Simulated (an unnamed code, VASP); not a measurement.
WSe3: VASP beside the unnamed code

Contents of INCAR:

```
SYSTEM = WSe3
  ALGO = Normal
  EDIFF = 1E-6
  EDIFFG = -0.01
  ENCUT = 600
  GGA = PE
  IBRION = 2
  ISIF = 3
  ISMEAR = 0
  LASPH = .TRUE.
  LCHARG = .FALSE.
  LREAL = .FALSE.
  LWAVE = .FALSE.
  NELM = 80
  NSW = 100
  PREC = Accurate
  SIGMA = 0.1
```

Contents of KPOINTS:

```
k-points
0
G
  16 16 4
  0 0 0
```

POSCAR

```
WSe3
1.0
    3.0144172141      0.0000000000      0.0000000000
    0.0000000000      3.0144172141      0.0000000000
    0.0000000000      0.0000000000     11.1294069320
W Se
1 3
Direct
    0.5000000000      0.5000000000      0.5000000000
    0.0000000000      0.0000000000      0.3572164130
    0.0000000000      0.0000000000      0.6427835870
    0.0000000000      0.0000000000      0.0000000000
```

Input for the unnamed code:

```yaml
crystal:
  lattice:
    - [3.0144172141, 0.0, 0.0]
    - [0.0, 3.0144172141, 0.0]
    - [0.0, 0.0, 11.129406932]
  atoms:
    - { symbol: W, position: [0.5, 0.5, 0.5] }
    - { symbol: Se, position: [0.0, 0.0, 0.357216413] }
    - { symbol: Se, position: [0.0, 0.0, 0.642783587] }
    - { symbol: Se, position: [0.0, 0.0, 0.0] }
basis:
  ecutwfc: 420
kpoints:
  mp_grid: { grid: [16, 16, 4] }
hamiltonian:
  xc: pbe
scf:
  occupations: { method: gaussian, width: 0.1 }
output:
  forces: true
  stress: true
  eigenvalues: true
  write_density: true
  write_potential: true
  elf: true
  volumetric_format: npy
relax:
  adjacent_minimum: "off"
  f_tol: 0.01
  max_steps: 80
  cell: { stress_tol: 0.05 }
```

Alike in both runs: task relaxation of cell and atoms; functional PBE; k mesh 16 × 16 × 4; occupations gaussian, width 0.1 eV; no spin polarisation.

```csv
,VASP,unnamed code
version,VASP 6.6.1,unnamed code
potentials or method,"VASP PAW PBE potentials, release 64 (W_sv, Se)","scalar-relativistic, plane waves, PAW"
plane-wave cutoff (eV),600,420
valence electrons in the cell,32,62
```

VASP gave:

```
gap on the k mesh at the Fermi level, each at its own relaxed structure (eV)  : none
relaxed volume (Å³/atom)                                                      : 24.25
relaxed length of the cell vector where the two differ most in proportion (Å) : 10.583
```

Task: Which values does the unnamed code return?

Result: gap on the k mesh at the Fermi level, each at its own relaxed structure (eV): none; relaxed volume (Å³/atom): 24.32; relaxed length of the cell vector where the two differ most in proportion (Å): 10.624.

A gap of «none» marks a metal or a gap that the smearing closes. VASP's potentials hold 32 valence electrons a cell and the unnamed code's 62, so a difference there can come from the potentials and not from the codes.

Spin-orbit coupling is off throughout.

Run times:

- unnamed code: 187 s of wall time on 1 thread of an Arm Neoverse V2, started by `dft run input.yaml --threads 1 --pin off --max-ram 2560MiB --backend cpu --events-out ev --progress --plain --runs-dir out`.

Each time is that of a single run on a shared host, so it is rough. The unnamed code's time covers its whole relaxation, of 7 steps. The unnamed code was a development build. These times show the scale of the cost.
